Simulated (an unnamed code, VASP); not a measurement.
## Two plane-wave programs on WC

```xyz
2
Lattice="2.9129 0.0000 0.0000 -1.4564 2.5226 0.0000 0.0000 0.0000 2.8362" Properties=species:S:1:pos:R:3 pbc="T T T"
W     0.0000    0.0000    0.0000
C     1.4564    0.8409    1.4181
```

Alike in both runs: functional r2SCAN; k mesh 21 × 21 × 20; occupations gaussian, width 0.1 eV; no spin polarisation.

The unnamed code relaxed the structure, and its values are those at the end. VASP's run is a single point on that final structure, the one shown.

|  | VASP | unnamed code |
| --- | --- | --- |
| version | VASP 6.6.1 | unnamed code |
| potentials or method | VASP PAW PBE potentials, release 64 (W_sv, C) | scalar-relativistic, plane waves, PAW |
| plane-wave cutoff (eV) | 520 | 600 |
| valence electrons in the cell | 18 | 18 |

VASP gave:

- gap on the k mesh at the Fermi level (eV): none
- pressure (GPa): 1.7

Problem. Which values does the unnamed code return?

Solution. gap on the k mesh at the Fermi level (eV): none; pressure (GPa): 0.0.

VASP's potentials were made for PBE, not for r2SCAN. A gap of «none» marks a metal or a gap that the smearing closes. The functional is the same, so the differences come from potentials, cutoffs and numerics.

Neither program's run includes spin-orbit coupling.

Time and hardware:

- unnamed code: 48 s of wall time on 4 threads of an AMD EPYC 7R43 (Zen 3), started by `dft run input.yaml --threads 4 --pin off --max-ram 10240MiB --backend cpu --events-out ev --progress --plain --runs-dir out`.

Each time is that of a single run on a host shared with other jobs, which can slow it. The unnamed code's time covers its whole relaxation, of 5 steps. The unnamed code was a development build.
